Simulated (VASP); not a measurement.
Here is a VASP 6.6.1 calculation.

Contents of INCAR:

```
SYSTEM = Hf
PREC = Accurate
ENCUT = 500
EDIFF = 1E-6
ISMEAR = 0
SIGMA = 0.1
LREAL = .False.
LASPH = .True.
NELM = 120
ALGO = Normal
ISIF = 2
LWAVE = .False.
LCHARG = .False.
GGA = PE
NBANDS = 17
GGA_COMPAT = .False.
```

File KPOINTS:

```
Automatic mesh
0
Gamma
  15 15 9
  0 0 0
```

File POSCAR:

```
Hf
1.0
    3.2047645027      0.0000000000      0.0000000000
   -1.6023822513      2.7754074724      0.0000000000
    0.0000000000      0.0000000000      5.0675772818
Hf
2
Direct
    0.3333333333      0.6666666667      0.7500000000
    0.6666666667      0.3333333333      0.2500000000
```

Potentials or basis: VASP PAW PBE potentials, release 64 (Hf_pv).

Command:

```bash
$ cat potpaw_PBE.64/Hf_pv/POTCAR > POTCAR
$ mpirun -np 1 vasp_std > vasp.out
```

Question: Estimate the band gap on the k mesh.

Answer: Zero (bands 10 and 11 overlap by 1.57 eV).

Question: What does it give for the pressure?

Answer: -0.5 GPa.

Caveat: spin-orbit coupling is left out, which moves the levels of the heavy elements.

Run time: the PBE single point behind this (2 atoms in its input) took 3.1 min of wall time on one MPI rank of Intel Xeon 8259CL. The host was shared with other jobs.
